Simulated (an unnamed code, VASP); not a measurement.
Cu: VASP beside the unnamed code

File POSCAR:

```
Cu
1.0
   -0.7510976984      1.5021953968      1.5021953968
    1.5021953968     -0.7510976984      1.5021953968
    1.5021953968      1.5021953968     -0.7510976984
Cu
1
Direct
    0.0000000000      0.0000000000      0.0000000000
```

INCAR.step1

```
SYSTEM = Cu
PREC = Accurate
ENCUT = 520
ISMEAR = 0
SIGMA = 0.15
LREAL = .FALSE.
LASPH = .TRUE.
NELM = 60
NBANDS = 12
GGA = PE
ALGO = Normal
EDIFF = 1E-4
LWAVE = .TRUE.
LCHARG = .FALSE.
```

The input INCAR.step2:

```
SYSTEM = Cu
PREC = Accurate
ENCUT = 520
EDIFF = 1E-7
ISMEAR = 0
SIGMA = 0.15
LREAL = .FALSE.
LASPH = .TRUE.
NELM = 60
ALGO = Normal
ISIF = 2
LWAVE = .FALSE.
LCHARG = .FALSE.
METAGGA = R2SCAN
LMIXTAU = .TRUE.
NBANDS = 12
ISTART = 1
```

KPOINTS

```
regular mesh
0
G
  32 32 32
  0 0 0
```

Input for the unnamed code:

```yaml
crystal:
  lattice:
    - [-0.7510976984, 1.5021953968, 1.5021953968]
    - [1.5021953968, -0.7510976984, 1.5021953968]
    - [1.5021953968, 1.5021953968, -0.7510976984]
  atoms:
    - { symbol: Cu, position: [0.0, 0.0, 0.0] }
basis:
  ecutwfc: 500
kpoints:
  mp_grid: { grid: [32, 32, 32] }
hamiltonian:
  xc: r2scan
scf:
  occupations: { method: gaussian, width: 0.15 }
output:
  forces: true
  stress: true
  eigenvalues: true
  write_density: true
  write_potential: true
  elf: true
  volumetric_format: npy
```

Alike in both runs: task single point; functional r2SCAN; k mesh 32 × 32 × 32; occupations gaussian, width 0.15 eV; no spin polarisation.

|  | VASP | unnamed code |
| --- | --- | --- |
| version | VASP 6.6.1 | unnamed code |
| potentials or method | VASP PAW PBE potentials, release 64 (Cu) | scalar-relativistic, plane waves, PAW |
| plane-wave cutoff (eV) | 520 | 500 |
| valence electrons in the cell | 11 | 19 |

The unnamed code gave:

| Item | Value |
| --- | --- |
| gap on the k mesh at the Fermi level (eV) | none |
| pressure (GPa) | 25.8 |

**Question.** Estimate VASP's values.

**Answer.** gap on the k mesh at the Fermi level (eV): none; pressure (GPa): 26.5.

VASP's potentials were made for PBE, not for r2SCAN. A gap of «none» marks a metal or a gap that the smearing closes. The functional is the same, so the differences come from potentials, cutoffs and numerics. VASP's potentials hold 11 valence electrons a cell and the unnamed code's 19, so a difference there can come from the potentials and not from the codes.

How long it took:

- unnamed code: 53 s of wall time on 1 thread of an Intel Xeon at 2.5 GHz (Skylake/Cascade Lake), started by `dft run input.yaml --threads 1 --pin off --max-ram 2560MiB --backend cpu --events-out ev --progress --plain --runs-dir out`.

Each run was timed once on a host shared with other jobs, which can slow it. A run may also have computed things that aren't shown. The unnamed code was a development build. These times show the scale of the cost.
